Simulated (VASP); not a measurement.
# Pd2Pt2S in VASP: notebook

Pd2Pt2S is run at these levels: PBEsol; tasks: single point.

Program: VASP 6.6.1. These are calculated values, not measurements. Logs are shortened: lines on timing, memory, paths and dates and some standing lists are left out, and cuts for length are marked.

### 1 The cell of the first run

The cell holds a slab with vacuum, 5 atoms: a = 2.767 Å, b = 2.767 Å, c = 23.841 Å, α = 90.00°, β = 90.00°, γ = 120.00°.

### 2 Single point, PBEsol

Input file INCAR:

```
SYSTEM = Pd2Pt2S
PREC = Accurate
ENCUT = 400
EDIFF = 1E-6
ISMEAR = -1
SIGMA = 0.05
LREAL = .FALSE.
LASPH = .TRUE.
NELM = 120
ALGO = Normal
ISIF = 2
LWAVE = .FALSE.
LCHARG = .TRUE.
LDIPOL = .TRUE.
IDIPOL = 3
DIPOL = 0.5 0.5 0.500
GGA = PS
LELF = .TRUE.
LVHAR = .TRUE.
LVACPOTAV = .TRUE.
NBANDS = 31
GGA_COMPAT = .FALSE.
NELMDL = -8
```

Input file KPOINTS:

```
Automatic mesh
0
G
  7 7 1
  0 0 0
```

Input file POSCAR:

```
Pd2Pt2S
1.0
    2.7668000000      0.0000000000      0.0000000000
   -1.3834000000      2.3961200000      0.0000000000
    0.0000000000      0.0000000000     23.8405550000
Pd Pt S
2 2 1
Direct
    0.0000000000      0.0000000000      0.3082981919
    0.6666673622      0.3333347245      0.4995844266
    0.3333336811      0.6666673622      0.4039413093
    0.0000010434      0.0000020867      0.5952275440
    0.0000010434      0.0000020867      0.6917018081
```

Potentials or basis: VASP PAW PBE potentials, release 64 (Pd, Pt, S).

Command:

```sh
$ cat potpaw_PBE.64/Pd/POTCAR potpaw_PBE.64/Pt/POTCAR potpaw_PBE.64/S/POTCAR > POTCAR
$ mpirun -np 1 vasp_std > vasp.out
```

OUTCAR:

```text
SYSTEM = Pd2Pt2S
   PREC = Accurate
   ENCUT = 400
   EDIFF = 1E-6
   ISMEAR = -1
   LREAL = .FALSE.
   LASPH = .TRUE.
   NELM = 120
   ISIF = 2
   GGA = PS
   NELMDL = -8

 ion  position               nearest neighbor table
   1  0.000  0.000  0.308-   3 2.78   3 2.78   3 2.78
   2  0.667  0.333  0.500-   3 2.78   3 2.78   4 2.78   4 2.78   3 2.78   4 2.78
   3  0.333  0.667  0.404-   2 2.78   2 2.78   1 2.78   1 2.78   2 2.78   1 2.78
   4  0.000  0.000  0.595-   5 2.30   2 2.78   2 2.78   2 2.78
   5  0.000  0.000  0.692-   4 2.30

  LATTYP: Found a hexagonal cell.
 ALAT       =     2.7668000000
 C/A-ratio  =     8.6166528119

  Lattice vectors:

 A1 = (   2.7668000000,   0.0000000000,   0.0000000000)
 A2 = (  -1.3834000000,   2.3961200000,   0.0000000000)
 A3 = (   0.0000000000,   0.0000000000,  23.8405550000)

Analysis of symmetry for initial positions (statically):
=====================================================================
 Subroutine PRICEL returns:
 Original cell was already a primitive cell.

 Routine SETGRP: Setting up the symmetry group for a
 hexagonal supercell.

 Subroutine GETGRP returns: Found  6 space group operations
 (whereof  6 operations were pure point group operations)
 out of a pool of 24 trial point group operations.

The static configuration has the point symmetry C_3v.

Analysis of symmetry for dynamics (positions and initial velocities):
=====================================================================
 Subroutine PRICEL returns:
 Original cell was already a primitive cell.

 Routine SETGRP: Setting up the symmetry group for a
 hexagonal supercell.

 Subroutine GETGRP returns: Found  6 space group operations
 (whereof  6 operations were pure point group operations)
 out of a pool of 24 trial point group operations.

The dynamic configuration has the point symmetry C_3v.

 Subroutine INISYM returns: Found  6 space group operations
 (whereof  6 operations are pure point group operations),
 and found     1 'primitive' translations

----------------------------------------------------------------------------------------

                                     Primitive cell

  volume of cell :     158.0530

  direct lattice vectors                    reciprocal lattice vectors
     2.766800000  0.000000000  0.000000000     0.361428365  0.208670684  0.000000000
    -1.383400000  2.396120000  0.000000000     0.000000000  0.417341369  0.000000000
     0.000000000  0.000000000 23.840555000     0.000000000  0.000000000  0.041945332

  length of vectors
     2.766800000  2.766800791 23.840555000     0.417341488  0.417341369  0.041945332

  position of ions in fractional coordinates (direct lattice)
     0.000000000  0.000000000  0.308298192
     0.666667362  0.333334724  0.499584427
     0.333333681  0.666667362  0.403941309
     0.000001043  0.000002087  0.595227544
     0.000001043  0.000002087  0.691701808

  ion indices of the primitive-cell ions
   primitive index   ion index
                 1           1
                 2           2
                 3           3
                 4           4
                 5           5

----------------------------------------------------------------------------------------

 KPOINTS: Automatic mesh

Automatic generation of k-mesh.
 Grid dimensions read from file:
 generate k-points for:    7    7    1

 Generating k-lattice:

  Cartesian coordinates                     Fractional coordinates (reciprocal lattice)
     0.051632624  0.029810098  0.000000000     0.142857143  0.000000000  0.000000000
     0.000000000  0.059620196  0.000000000     0.000000000  0.142857143  0.000000000
     0.000000000  0.000000000  0.041945332     0.000000000  0.000000000  1.000000000

  Length of vectors
     0.059620213  0.059620196  0.041945332

  Shift w.r.t. Gamma in fractional coordinates (k-lattice)
     0.000000000  0.000000000  0.000000000

 Subroutine IBZKPT returns following result:
 ===========================================

 Found      8 irreducible k-points:

 Following reciprocal coordinates:
            Coordinates               Weight
  0.000000  0.000000  0.000000      1.000000
  0.142857 -0.000000  0.000000      6.000000
  0.285714 -0.000000  0.000000      6.000000
  0.428571 -0.000000  0.000000      6.000000
  0.142857  0.142857  0.000000      6.000000
  0.285714  0.142857  0.000000     12.000000
  0.428571  0.142857  0.000000      6.000000
  0.285714  0.285714  0.000000      6.000000
   k-points           NKPTS =      8   k-points in BZ     NKDIM =      8   number of bands    NBANDS=     31
   number of dos      NEDOS =    301   number of ions     NIONS =      5
   total plane-waves  NPLWV =  51840
   dimension x,y,z NGX =    18 NGY =   18 NGZ =  160
   dimension x,y,z NGXF=    36 NGYF=   36 NGZF=  320
   ions per type =               2   2   1
   NGX,Y,Z   is equivalent  to a cutoff of  10.82, 10.82, 11.16 a.u.
   NGXF,Y,Z  is equivalent  to a cutoff of  21.63, 21.63, 22.31 a.u.
 SYSTEM =  Pd2Pt2S
   PREC   = accura    normal or accurate (medium, high low for compatibility)
   ISTART =      0    job   : 0-new  1-cont  2-samecut
   ICHARG =      2    charge: 1-file 2-atom 10-const
   ISPIN  =      1    spin polarized calculation?
   LNONCOLLINEAR =      F non collinear calculations
   LSORBIT =      F    spin-orbit coupling
   LASPH  =      T    aspherical Exc in radial PAW
   ENCUT  =  400.0 eV  29.40 Ry    5.42 a.u.   4.51  4.51 38.88*2*pi/ulx,y,z
   NELM   =    120;   NELMIN=  2; NELMDL= -8     # of ELM steps
   EDIFF  = 0.1E-05   stopping-criterion for ELM
   LREAL  =      F    real-space projection
   EDIFFG = 0.1E-04   stopping-criterion for IOM
   NSW    =      0    number of steps for IOM
   IBRION =     -1    ionic relax: 0-MD 1-quasi-New 2-CG
   NFREE  =      0    steps in history (QN), initial steepest desc. (CG)
   ISIF   =      2    stress and relaxation
   ISYM   =      2    0-nonsym 1-usesym 2-fastsym
   POTIM  = 0.5000    time-step for ionic-motion
   TEBEG  =    0.0;   TEEND  =   0.0 temperature during run
   PSTRESS=    0.0 pullay stress
   NELECT =      46.0000    total number of electrons
   NUPDOWN=      -1.0000    fix difference up-down
   EMIN   =  10.00;   EMAX   =-10.00  energy-range for DOS
   EFERMI =   0.00;   METHOD = LEGACY
   ISMEAR =    -1;   SIGMA  =   0.05  broadening in eV -4-tet -1-fermi 0-gaus
   EFERMI_NEDOS =   21; number of points for ismear=-14 and -15
   IALGO  =     38    algorithm
   IMIX   =      4    mixing-type and parameters
     AMIX     =   0.40;   BMIX     =  1.00
     AMIX_MAG =   1.60;   BMIX_MAG =  1.00
  volume/ion in A,a.u.               =      31.61       213.32
  Fermi-wavevector in a.u.,A,eV,Ry     =   1.084909  2.050180 16.014424  1.177027
  Thomas-Fermi vector in A             =   2.221010
   LORBIT       =      0    0 simple, 1 ext, 2 COOP (PROOUT), +10 PAW based schemes
   GGA     = PS    functional components
   LHFCALC =     F    Hartree Fock is set to
   AEXX    =    0.0000 exact exchange contribution
   IVDW    =     0    specifies the selected vdW correction
   LEPSILON=     F    determine dielectric tensor
   LRPA    =     F    only Hartree local field effects (RPA)
 non-spin polarized calculation
  energy-cutoff  :      400.00
  volume of cell :      158.05
 maximum number of plane-waves:      2913
 NGX is ok and might be reduce to    18

 dipolmoment           0.000000      0.000000      0.009102 electrons x Angstroem

 number of electron      45.9999991 magnetization

 dipolmoment           0.000000      0.000000     -0.014690 electrons x Angstroem

 Free energy of the ion-electron system (eV)
  ---------------------------------------------------
  ext. energy  EPLUGINS =         0.00000000
  ---------------------------------------------------
  free energy    TOTEN  =       -29.27400461 eV

  energy without entropy =      -29.20518957  energy(sigma->0) =      -29.23959709

 E-fermi :   2.0266     XC(G=0):  -6.8809

 val. band max:        2.0049644732   @ k =   0.4286  -0.0000   0.0000
 cond. band min:       2.0529175622   @ k =   0.4286   0.1429   0.0000
 fundamental gap:      0.0479530890
 Fermi energy:         2.0266334608

 k-point     1 :       0.0000    0.0000    0.0000
  band No.  band energies     occupation
      1     -13.4263      2.00000
      2      -6.6516      2.00000
      3      -6.0851      2.00000
      4      -4.2928      2.00000
      5      -3.6718      2.00000
      6      -3.3286      2.00000
[... 23 lines left out ...]
     30       7.0288      0.00000
     31       7.3319      0.00000

 k-point     2 :       0.1429   -0.0000    0.0000
  band No.  band energies     occupation
      1     -13.0083      2.00000
      2      -5.9618      2.00000
      3      -5.3955      2.00000
      4      -3.9304      2.00000
      5      -3.2899      2.00000
      6      -2.8700      2.00000
[... 23 lines left out ...]
     30       7.5923      0.00000
     31       7.8018      0.00000

 k-point     3 :       0.2857   -0.0000    0.0000
  band No.  band energies     occupation
      1     -11.8347      2.00000
      2      -4.5706      2.00000
      3      -4.2283      2.00000
      4      -3.4979      2.00000
      5      -3.1830      2.00000
      6      -2.8025      2.00000
[... 23 lines left out ...]
     30       8.9795      0.00000
     31       9.3403      0.00000

 k-point     4 :       0.4286   -0.0000    0.0000
  band No.  band energies     occupation
      1     -10.3697      2.00000
      2      -4.6051      2.00000
      3      -4.3882      2.00000
      4      -4.1417      2.00000
      5      -3.5039      2.00000
      6      -3.4016      2.00000
[... 23 lines left out ...]
     30       8.9627      0.00000
     31       9.8080      0.00000

 k-point     5 :       0.1429    0.1429    0.0000
  band No.  band energies     occupation
      1     -12.2085      2.00000
      2      -4.7917      2.00000
      3      -4.2891      2.00000
      4      -3.4025      2.00000
      5      -2.8216      2.00000
      6      -2.5783      2.00000
[... 23 lines left out ...]
     30       8.5897      0.00000
     31       8.8110      0.00000

 k-point     6 :       0.2857    0.1429    0.0000
  band No.  band energies     occupation
      1     -10.8229      2.00000
      2      -3.8729      2.00000
      3      -3.6718      2.00000
      4      -3.4198      2.00000
      5      -3.1554      2.00000
      6      -3.0036      2.00000
[... 23 lines left out ...]
     30       9.6878      0.00000
     31      10.6052      0.00000

 k-point     7 :       0.4286    0.1429    0.0000
  band No.  band energies     occupation
      1      -9.8635      2.00000
      2      -4.6779      2.00000
      3      -3.9023      2.00000
      4      -3.6094      2.00000
      5      -3.3914      2.00000
      6      -3.1717      2.00000
[... 23 lines left out ...]
     30       9.4082      0.00000
     31       9.9886      0.00000

 k-point     8 :       0.2857    0.2857    0.0000
  band No.  band energies     occupation
      1      -9.7000      2.00000
      2      -3.9108      2.00000
      3      -3.0613      2.00000
      4      -2.8947      2.00000
      5      -2.7062      2.00000
      6      -2.6639      2.00000
[... 23 lines left out ...]
     30       9.8793      0.00000
     31      10.0398      0.00000

------------------------ aborting loop because EDIFF is reached ----------------------------------------

  FORCE on cell =-STRESS in cart. coord.  units (eV):
  Direction    XX          YY          ZZ          XY          YZ          ZX
  --------------------------------------------------------------------------------------
  -------------------------------------------------------------------------------------
  Total       -3.7721803     -3.7721832     -2.6495921      0.0000000     -0.0000000      0.0000000
  in kB      -38.2384547    -38.2384838    -26.8588190      0.0000000     -0.0000000      0.0000000
  external PRESSURE =     -34.4452525 kB  Pullay stress =       0.0000000 kB

 VOLUME and BASIS-vectors are now :
 -----------------------------------------------------------------------------
  energy-cutoff  :      400.00
  volume of cell :      158.05
      direct lattice vectors                 reciprocal lattice vectors
     2.766800000  0.000000000  0.000000000     0.361428365  0.208670684  0.000000000
    -1.383400000  2.396120000  0.000000000     0.000000000  0.417341369  0.000000000
     0.000000000  0.000000000 23.840555000     0.000000000  0.000000000  0.041945332

 POSITION                                       TOTAL-FORCE (eV/Angst)
 -----------------------------------------------------------------------------------
      0.00000      0.00000      7.35000        -0.000000      0.000000      0.022999
      1.38340      0.79871     11.91037        -0.000000     -0.000000      0.021951
      0.00000      1.59741      9.63019        -0.000000      0.000000      0.156808
      0.00000      0.00000     14.19056        -0.000000      0.000000      0.494212
      0.00000      0.00000     16.49055         0.000000     -0.000000     -0.695970
 -----------------------------------------------------------------------------------
    total drift:                               -0.000001     -0.004745     -0.000798

  FREE ENERGIE OF THE ION-ELECTRON SYSTEM (eV)
  ---------------------------------------------------
  free  energy   TOTEN  =       -29.2740046116 eV

  energy  without entropy=      -29.2051895699  energy(sigma->0) =      -29.23959709

 vacuum level on the upper side and lower side of the slab         6.898         7.299
```

Wall time 74 s (1 thread of Intel Xeon Platinum 8488C (Sapphire Rapids), shared host); peak memory 0.23 GiB.

Results:

```yaml
Free_energy: -29.2740 eV
Largest_force: 0.696 eV/Å
Band_gap_on_the_k_mesh: zero (bands 23 and 24 overlap by 0.56 eV)
```

Forces on the atoms (eV/Å):
```
Pd   0.000  0.000  0.023
Pd   0.000  0.000  0.022
Pt   0.000  0.000  0.157
Pt   0.000  0.000  0.494
S    0.000  0.000 -0.696
```

Caveat: the k points lie up to 0.37 Å⁻¹ apart, too coarse for converged energies and pressures of a metal; the PAW data sets were made with another functional, which shifts forces and pressure a little; spin-orbit coupling is left out, which moves the levels of the heavy elements.

### 3 Single point, PBEsol

Input file INCAR:

```
PREC     = Accurate       # precision mode
ENCUT    = 400            # plane-wave cutoff, eV
EDIFF    = 1E-6           # SCF threshold, eV
ISMEAR   = -1             # smearing method
SIGMA    = 0.05           # smearing width, eV
LREAL    = False          # projectors in reciprocal space
LASPH    = True           # aspherical terms in the spheres
NELM     = 120            # most SCF steps
ALGO     = Normal         # electronic algorithm
ISIF     = 2              # what is computed and relaxed
LWAVE    = False          # write WAVECAR
LCHARG   = True           # write CHGCAR
LDIPOL   = True         
IDIPOL   = 3            
DIPOL    = 0.5 0.5 0.496
GGA      = PS             # functional
LELF     = True           # ELF
LVHAR    = True         
LVACPOTAV= True         
NBANDS   = 31             # bands
GGA_COMPAT= False        
NELMDL   = -8
```

Input file KPOINTS:

```
regular mesh
0
Gamma
  7 7 1
```

Input file POSCAR:

```
Pd2Pt2S
1.0
    2.7668000000      0.0000000000      0.0000000000
   -1.3834000000      2.3961200000      0.0000000000
    0.0000000000      0.0000000000     23.8405550000
Pd Pt S
2 2 1
Direct
    0.0000000000      0.0000000000      0.3020063920
    0.6666673622      0.3333347245      0.4932926268
    0.3333336811      0.6666673622      0.3976495094
    0.0000010434      0.0000020867      0.5889357442
    0.0000010434      0.0000020867      0.6979936080
```

Potentials or basis: VASP PAW PBE potentials, release 64 (Pd, Pt, S).

Command:

```sh
$ cat potpaw_PBE.64/Pd/POTCAR potpaw_PBE.64/Pt/POTCAR potpaw_PBE.64/S/POTCAR > POTCAR
$ mpirun -np 1 vasp_std > vasp.out
```

OUTCAR:

```text
PREC = Accurate
   ENCUT = 400
   EDIFF = 1E-6
   ISMEAR = -1
   LREAL = False
   LASPH = True
   NELM = 120
   ISIF = 2
   GGA = PS
   NELMDL = -8

 ion  position               nearest neighbor table
   1  0.000  0.000  0.302-   3 2.78   3 2.78   3 2.78
   2  0.667  0.333  0.493-   4 2.78   3 2.78   3 2.78   4 2.78   4 2.78   3 2.78
   3  0.333  0.667  0.398-   2 2.78   1 2.78   1 2.78   2 2.78   1 2.78   2 2.78
   4  0.000  0.000  0.589-   5 2.60   2 2.78   2 2.78   2 2.78
   5  0.000  0.000  0.698-   4 2.60

  LATTYP: Found a hexagonal cell.
 ALAT       =     2.7668000000
 C/A-ratio  =     8.6166528119

  Lattice vectors:

 A1 = (   2.7668000000,   0.0000000000,   0.0000000000)
 A2 = (  -1.3834000000,   2.3961200000,   0.0000000000)
 A3 = (   0.0000000000,   0.0000000000,  23.8405550000)

Analysis of symmetry for initial positions (statically):
=====================================================================
 Subroutine PRICEL returns:
 Original cell was already a primitive cell.

 Routine SETGRP: Setting up the symmetry group for a
 hexagonal supercell.
[... 163 lines left out ...]
 cond. band min:       1.9008446915   @ k =   0.4286   0.1429   0.0000
 fundamental gap:      0.0593041434
 Fermi energy:         1.8860032459

 k-point     1 :       0.0000    0.0000    0.0000
  band No.  band energies     occupation
      1     -12.9715      2.00000
      2      -6.7382      2.00000
      3      -6.0928      2.00000
      4      -4.1444      2.00000
      5      -3.5584      2.00000
      6      -3.2160      2.00000
[... 261 lines left out ...]
     30       9.6494      0.00000
     31       9.9231      0.00000

------------------------ aborting loop because EDIFF is reached ----------------------------------------

  FORCE on cell =-STRESS in cart. coord.  units (eV):
  Direction    XX          YY          ZZ          XY          YZ          ZX
  --------------------------------------------------------------------------------------
  -------------------------------------------------------------------------------------
  Total       -5.0492067     -5.0492105     -5.6626476      0.0000000      0.0000000      0.0000000
  in kB      -51.1836248    -51.1836638    -57.4020529      0.0000000      0.0000000      0.0000000
  external PRESSURE =     -53.2564472 kB  Pullay stress =       0.0000000 kB

 VOLUME and BASIS-vectors are now :
 -----------------------------------------------------------------------------
  energy-cutoff  :      400.00
  volume of cell :      158.05
      direct lattice vectors                 reciprocal lattice vectors
     2.766800000  0.000000000  0.000000000     0.361428365  0.208670684  0.000000000
    -1.383400000  2.396120000  0.000000000     0.000000000  0.417341369  0.000000000
     0.000000000  0.000000000 23.840555000     0.000000000  0.000000000  0.041945332

 POSITION                                       TOTAL-FORCE (eV/Angst)
 -----------------------------------------------------------------------------------
      0.00000      0.00000      7.20000        -0.000000      0.000000      0.047677
      1.38340      0.79871     11.76037        -0.000000      0.000000      0.000863
      0.00000      1.59741      9.48018        -0.000000      0.000000      0.195115
      0.00000      0.00000     14.04056        -0.000000      0.000000      1.421940
      0.00000      0.00000     16.64056         0.000000     -0.000000     -1.665595
 -----------------------------------------------------------------------------------
    total drift:                               -0.000001     -0.004672     -0.000633

  FREE ENERGIE OF THE ION-ELECTRON SYSTEM (eV)
  ---------------------------------------------------
  free  energy   TOTEN  =       -28.8622953795 eV

  energy  without entropy=      -28.7851781006  energy(sigma->0) =      -28.82373674

 vacuum level on the upper side and lower side of the slab         7.165         7.135
```

Wall time 76 s (1 thread of Intel Xeon Platinum 8488C (Sapphire Rapids), shared host); peak memory 0.23 GiB.

Results:

```
Free energy            : -28.8623 eV
Largest force          : 1.666 eV/Å
Band gap on the k mesh : zero (bands 23 and 24 overlap by 0.58 eV)
```

Forces on the atoms (eV/Å):
```
Pd   0.000  0.000  0.048
Pd   0.000  0.000  0.001
Pt   0.000  0.000  0.195
Pt   0.000  0.000  1.422
S    0.000  0.000 -1.666
```

Caveat: the k points lie up to 0.37 Å⁻¹ apart, too coarse for converged energies and pressures of a metal; the PAW data sets were made with another functional, which shifts forces and pressure a little; spin-orbit coupling is left out, which moves the levels of the heavy elements.

(Continued in part 2 of 2.)

The gap in the log of VASP goes by the Fermi energy; the results here count the filled bands.